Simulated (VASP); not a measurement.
# SrMg3 (Pm-3m) in VASP: single point with LDA

Aim: the single point of SrMg3 with LDA.

Program: VASP 6.6.1. These are calculated values, not measurements. Logs are shortened: lines on timing, memory, paths and dates and some standing lists are left out, and cuts for length are marked.

## Step 1: The cell of the first run

The structure is cubic, space group Pm-3m (No. 221). The conventional cell has a = 4.833 Å, b = 4.833 Å, c = 4.833 Å, α = 90.00°, β = 90.00°, γ = 90.00°. Sr (site symmetry m-3m) has 12 Mg at 3.42 Å within 4.5 Å. Mg (site symmetry 4/mmm) has 4 Sr at 3.42 Å and 8 Mg at 3.42 Å within 4.5 Å.

## Step 2: Single point, LDA

The input, INCAR:

```
SYSTEM = SrMg3
ALGO = Normal
EDIFF = 1E-6
ENCUT = 600
GGA = CA
GGA_COMPAT = .FALSE.
ISIF = 2
ISMEAR = 0
LASPH = .TRUE.
LCHARG = .TRUE.
LELF = .TRUE.
LREAL = .FALSE.
LVHAR = .TRUE.
LWAVE = .FALSE.
NBANDS = 16
NELM = 120
PREC = Accurate
SIGMA = 0.05
```

The input, KPOINTS:

```
k-points
0
G
  5 5 5
  0 0 0
```

The input, POSCAR:

```
SrMg3
1.0
    4.8325359104      0.0000000000      0.0000000000
    0.0000000000      4.8325359104      0.0000000000
    0.0000000000      0.0000000000      4.8325359104
Sr Mg
1 3
Direct
    0.0000000000      0.0000000000      0.0000000000
    0.5000000000      0.5000000000      0.0000000000
    0.5000000000      0.0000000000      0.5000000000
    0.0000000000      0.5000000000      0.5000000000
```

Potentials or basis: VASP PAW LDA potentials, release 64 (Sr_sv, Mg).

Run with:

```bash
> cat potpaw_LDA.64/Sr_sv/POTCAR potpaw_LDA.64/Mg/POTCAR > POTCAR
> mpirun -np 1 vasp_std > vasp.out
```

OUTCAR:

```text
SYSTEM = SrMg3
   EDIFF = 1E-6
   ENCUT = 600
   GGA = CA
   ISIF = 2
   ISMEAR = 0
   LASPH = .TRUE.
   LREAL = .FALSE.
   NELM = 120
   PREC = Accurate

 ion  position               nearest neighbor table
   1  0.000  0.000  0.000-   2 3.42   3 3.42   4 3.42   3 3.42   4 3.42   2 3.42   4 3.42   4 3.42
                             2 3.42   3 3.42   3 3.42   2 3.42
   2  0.500  0.500  0.000-   1 3.42   3 3.42   4 3.42   3 3.42   4 3.42   1 3.42   3 3.42   3 3.42
                             1 3.42   4 3.42   4 3.42   1 3.42
   3  0.500  0.000  0.500-   1 3.42   2 3.42   4 3.42   1 3.42   2 3.42   2 3.42   4 3.42   2 3.42
                             1 3.42   4 3.42   1 3.42   4 3.42
   4  0.000  0.500  0.500-   1 3.42   2 3.42   3 3.42   1 3.42   2 3.42   1 3.42   3 3.42   1 3.42
                             2 3.42   3 3.42   2 3.42   3 3.42

  LATTYP: Found a simple cubic cell.
 ALAT       =     4.8325359104

  Lattice vectors:

 A1 = (   4.8325359104,   0.0000000000,   0.0000000000)
 A2 = (   0.0000000000,   4.8325359104,   0.0000000000)
 A3 = (   0.0000000000,   0.0000000000,   4.8325359104)

Analysis of symmetry for initial positions (statically):
=====================================================================
 Subroutine PRICEL returns:
 Original cell was already a primitive cell.

 Routine SETGRP: Setting up the symmetry group for a
 simple cubic supercell.

 Subroutine GETGRP returns: Found 48 space group operations
 (whereof 48 operations were pure point group operations)
 out of a pool of 48 trial point group operations.

The static configuration has the point symmetry O_h .

Analysis of symmetry for dynamics (positions and initial velocities):
=====================================================================
 Subroutine PRICEL returns:
 Original cell was already a primitive cell.

 Routine SETGRP: Setting up the symmetry group for a
 simple cubic supercell.

 Subroutine GETGRP returns: Found 48 space group operations
 (whereof 48 operations were pure point group operations)
 out of a pool of 48 trial point group operations.

The dynamic configuration has the point symmetry O_h .

 Subroutine INISYM returns: Found 48 space group operations
 (whereof 48 operations are pure point group operations),
 and found     1 'primitive' translations

----------------------------------------------------------------------------------------

                                     Primitive cell

  volume of cell :     112.8562

  direct lattice vectors                    reciprocal lattice vectors
     4.832535910  0.000000000  0.000000000     0.206930692  0.000000000  0.000000000
     0.000000000  4.832535910  0.000000000     0.000000000  0.206930692  0.000000000
     0.000000000  0.000000000  4.832535910     0.000000000  0.000000000  0.206930692

  length of vectors
     4.832535910  4.832535910  4.832535910     0.206930692  0.206930692  0.206930692

  position of ions in fractional coordinates (direct lattice)
     0.000000000  0.000000000  0.000000000
     0.500000000  0.500000000  0.000000000
     0.500000000  0.000000000  0.500000000
     0.000000000  0.500000000  0.500000000

  ion indices of the primitive-cell ions
   primitive index   ion index
                 1           1
                 2           2
                 3           3
                 4           4

----------------------------------------------------------------------------------------

 KPOINTS: k-points

Automatic generation of k-mesh.
 Grid dimensions read from file:
 generate k-points for:    5    5    5

 Generating k-lattice:

  Cartesian coordinates                     Fractional coordinates (reciprocal lattice)
     0.041386138  0.000000000  0.000000000     0.200000000  0.000000000  0.000000000
     0.000000000  0.041386138  0.000000000     0.000000000  0.200000000  0.000000000
     0.000000000  0.000000000  0.041386138     0.000000000  0.000000000  0.200000000

  Length of vectors
     0.041386138  0.041386138  0.041386138

  Shift w.r.t. Gamma in fractional coordinates (k-lattice)
     0.000000000  0.000000000  0.000000000

 Subroutine IBZKPT returns following result:
 ===========================================

 Found     10 irreducible k-points:

 Following reciprocal coordinates:
            Coordinates               Weight
  0.000000  0.000000  0.000000      1.000000
  0.200000  0.000000  0.000000      6.000000
  0.400000  0.000000  0.000000      6.000000
  0.200000  0.200000  0.000000     12.000000
  0.400000  0.200000  0.000000     24.000000
  0.400000  0.400000  0.000000     12.000000
  0.200000  0.200000  0.200000      8.000000
  0.400000  0.200000  0.200000     24.000000
  0.400000  0.400000  0.200000     24.000000
  0.400000  0.400000  0.400000      8.000000
   k-points           NKPTS =     10   k-points in BZ     NKDIM =     10   number of bands    NBANDS=     16
   number of dos      NEDOS =    301   number of ions     NIONS =      4
   total plane-waves  NPLWV =  64000
   dimension x,y,z NGX =    40 NGY =   40 NGZ =   40
   dimension x,y,z NGXF=    80 NGYF=   80 NGZF=   80
   ions per type =               1   3
   NGX,Y,Z   is equivalent  to a cutoff of  13.76, 13.76, 13.76 a.u.
   NGXF,Y,Z  is equivalent  to a cutoff of  27.52, 27.52, 27.52 a.u.
 SYSTEM =  SrMg3
   PREC   = accura    normal or accurate (medium, high low for compatibility)
   ISTART =      0    job   : 0-new  1-cont  2-samecut
   ICHARG =      2    charge: 1-file 2-atom 10-const
   ISPIN  =      1    spin polarized calculation?
   LNONCOLLINEAR =      F non collinear calculations
   LSORBIT =      F    spin-orbit coupling
   LASPH  =      T    aspherical Exc in radial PAW
   ENCUT  =  600.0 eV  44.10 Ry    6.64 a.u.   9.65  9.65  9.65*2*pi/ulx,y,z
   NELM   =    120;   NELMIN=  2; NELMDL= -5     # of ELM steps
   EDIFF  = 0.1E-05   stopping-criterion for ELM
   LREAL  =      F    real-space projection
   EDIFFG = 0.1E-04   stopping-criterion for IOM
   NSW    =      0    number of steps for IOM
   IBRION =     -1    ionic relax: 0-MD 1-quasi-New 2-CG
   NFREE  =      0    steps in history (QN), initial steepest desc. (CG)
   ISIF   =      2    stress and relaxation
   ISYM   =      2    0-nonsym 1-usesym 2-fastsym
   POTIM  = 0.5000    time-step for ionic-motion
   TEBEG  =    0.0;   TEEND  =   0.0 temperature during run
   PSTRESS=    0.0 pullay stress
   NELECT =      16.0000    total number of electrons
   NUPDOWN=      -1.0000    fix difference up-down
   EMIN   =  10.00;   EMAX   =-10.00  energy-range for DOS
   EFERMI =   0.00;   METHOD = LEGACY
   ISMEAR =     0;   SIGMA  =   0.05  broadening in eV -4-tet -1-fermi 0-gaus
   EFERMI_NEDOS =   21; number of points for ismear=-14 and -15
   IALGO  =     38    algorithm
   IMIX   =      4    mixing-type and parameters
     AMIX     =   0.40;   BMIX     =  1.00
     AMIX_MAG =   1.60;   BMIX_MAG =  1.00
  volume/ion in A,a.u.               =      28.21       190.40
  Fermi-wavevector in a.u.,A,eV,Ry     =   0.853637  1.613139  9.914505  0.728696
  Thomas-Fermi vector in A             =   1.970110
   LORBIT       =      0    0 simple, 1 ext, 2 COOP (PROOUT), +10 PAW based schemes
   GGA     = CA    functional components
   LHFCALC =     F    Hartree Fock is set to
   AEXX    =    0.0000 exact exchange contribution
   IVDW    =     0    specifies the selected vdW correction
   LEPSILON=     F    determine dielectric tensor
   LRPA    =     F    only Hartree local field effects (RPA)
 non-spin polarized calculation
 Gauss-broadening in eV      SIGMA  =   0.05
  energy-cutoff  :      600.00
  volume of cell :      112.86
 maximum number of plane-waves:      3791
 NGX is ok and might be reduce to    40

 number of electron      16.0000000 magnetization

 Free energy of the ion-electron system (eV)
  ---------------------------------------------------
  ext. energy  EPLUGINS =         0.00000000
  ---------------------------------------------------
  free energy    TOTEN  =        -7.34711078 eV

  energy without entropy =       -7.33964101  energy(sigma->0) =       -7.34337590

 E-fermi :   2.1367     XC(G=0):  -8.5426

 val. band max:        2.0740615340   @ k =   0.4000   0.4000   0.4000
 cond. band min:       2.1589013161   @ k =   0.4000   0.2000   0.0000
 fundamental gap:      0.0848397821
 Fermi energy:         2.1366879070

 k-point     1 :       0.0000    0.0000    0.0000
  band No.  band energies     occupation
      1     -33.2135      2.00000
      2     -15.3869      2.00000
      3     -15.3869      2.00000
      4     -15.3869      2.00000
      5      -3.6093      2.00000
      6       1.4959      2.00000
[... 8 lines left out ...]
     15       7.5197      0.00000
     16       7.5197      0.00000

 k-point     2 :       0.2000    0.0000    0.0000
  band No.  band energies     occupation
      1     -33.2131      2.00000
      2     -15.4026      2.00000
      3     -15.3857      2.00000
      4     -15.3857      2.00000
      5      -3.3195      2.00000
      6       0.3905      2.00000
[... 8 lines left out ...]
     15       5.8609      0.00000
     16       8.2449      0.00000

 k-point     3 :       0.4000    0.0000    0.0000
  band No.  band energies     occupation
      1     -33.2125      2.00000
      2     -15.4278      2.00000
      3     -15.3837      2.00000
      4     -15.3837      2.00000
      5      -2.4902      2.00000
      6      -1.1846      2.00000
[... 8 lines left out ...]
     15       6.1799      0.00000
     16       7.5131      0.00000

 k-point     4 :       0.2000    0.2000    0.0000
  band No.  band energies     occupation
      1     -33.2127      2.00000
      2     -15.4017      2.00000
      3     -15.4003      2.00000
      4     -15.3845      2.00000
      5      -3.0382      2.00000
      6       0.5357      2.00000
[... 8 lines left out ...]
     15       6.8345      0.00000
     16       6.9309      0.00000

 k-point     5 :       0.4000    0.2000    0.0000
  band No.  band energies     occupation
      1     -33.2121      2.00000
      2     -15.4257      2.00000
      3     -15.3985      2.00000
      4     -15.3825      2.00000
      5      -2.2386      2.00000
      6      -0.9397      2.00000
[... 8 lines left out ...]
     15       6.3351      0.00000
     16       6.5891      0.00000

 k-point     6 :       0.4000    0.4000    0.0000
  band No.  band energies     occupation
      1     -33.2116      2.00000
      2     -15.4225      2.00000
      3     -15.4220      2.00000
      4     -15.3805      2.00000
      5      -1.5616      2.00000
      6      -0.3498      2.00000
[... 8 lines left out ...]
     15       6.8191      0.00000
     16       6.8224      0.00000

 k-point     7 :       0.2000    0.2000    0.2000
  band No.  band energies     occupation
      1     -33.2124      2.00000
      2     -15.4008      2.00000
      3     -15.3988      2.00000
      4     -15.3988      2.00000
      5      -2.7656      2.00000
      6       0.6886      2.00000
[... 8 lines left out ...]
     15       7.2028      0.00000
     16       7.2028      0.00000

 k-point     8 :       0.4000    0.2000    0.2000
  band No.  band energies     occupation
      1     -33.2118      2.00000
      2     -15.4236      2.00000
      3     -15.3976      2.00000
      4     -15.3963      2.00000
      5      -1.9964      2.00000
      6      -0.6994      2.00000
[... 8 lines left out ...]
     15       6.4584      0.00000
     16       7.0806      0.00000

 k-point     9 :       0.4000    0.4000    0.2000
  band No.  band energies     occupation
      1     -33.2112      2.00000
      2     -15.4205      2.00000
      3     -15.4199      2.00000
      4     -15.3945      2.00000
      5      -1.3387      2.00000
      6      -0.0961      2.00000
[... 8 lines left out ...]
     15       7.1000      0.00000
     16       7.3593      0.00000

 k-point    10 :       0.4000    0.4000    0.4000
  band No.  band energies     occupation
      1     -33.2107      2.00000
      2     -15.4174      2.00000
      3     -15.4167      2.00000
      4     -15.4167      2.00000
      5      -0.7248      2.00000
      6       0.1959      2.00000
[... 8 lines left out ...]
     15       8.0237      0.00000
     16       8.0250      0.00000

------------------------ aborting loop because EDIFF is reached ----------------------------------------

  FORCE on cell =-STRESS in cart. coord.  units (eV):
  Direction    XX          YY          ZZ          XY          YZ          ZX
  --------------------------------------------------------------------------------------
  -------------------------------------------------------------------------------------
  Total       -0.1596462     -0.1596462     -0.1596462      0.0000000      0.0000000     -0.0000000
  in kB       -2.2664388     -2.2664388     -2.2664388      0.0000000      0.0000000     -0.0000000
  external PRESSURE =      -2.2664388 kB  Pullay stress =       0.0000000 kB

 VOLUME and BASIS-vectors are now :
 -----------------------------------------------------------------------------
  energy-cutoff  :      600.00
  volume of cell :      112.86
      direct lattice vectors                 reciprocal lattice vectors
     4.832535910  0.000000000  0.000000000     0.206930692  0.000000000  0.000000000
     0.000000000  4.832535910  0.000000000     0.000000000  0.206930692  0.000000000
     0.000000000  0.000000000  4.832535910     0.000000000  0.000000000  0.206930692

 POSITION                                       TOTAL-FORCE (eV/Angst)
 -----------------------------------------------------------------------------------
      0.00000      0.00000      0.00000         0.000000      0.000000      0.000000
      2.41627      2.41627      0.00000         0.000000      0.000000      0.000000
      2.41627      0.00000      2.41627         0.000000      0.000000      0.000000
      0.00000      2.41627      2.41627         0.000000      0.000000      0.000000
 -----------------------------------------------------------------------------------
    total drift:                               -0.000000      0.000000      0.000000

  FREE ENERGIE OF THE ION-ELECTRON SYSTEM (eV)
  ---------------------------------------------------
  free  energy   TOTEN  =        -7.3471107839 eV

  energy  without entropy=       -7.3396410074  energy(sigma->0) =       -7.34337590
```

It took 21 s on 1 thread of Intel Xeon 8481C, shared host; peak memory 0.2 GiB.

What came out:

* Free energy: -7.3471 eV
* Pressure: -0.2 GPa
* Band gap on the k mesh: zero (bands 8 and 9 overlap by 0.77 eV)

Levels at points of the mesh, in eV from the Fermi level:
| k point | band 5 | band 6 | band 7 | band 8 | band 9 | band 10 |
| --- | --- | --- | --- | --- | --- | --- |
| (0.00, 0.00, 0.00) | -5.75 | -0.64 | -0.64 | 0.51 | 0.51 | 0.51 |

The gap in the log of VASP goes by the Fermi energy; the results here count the filled bands.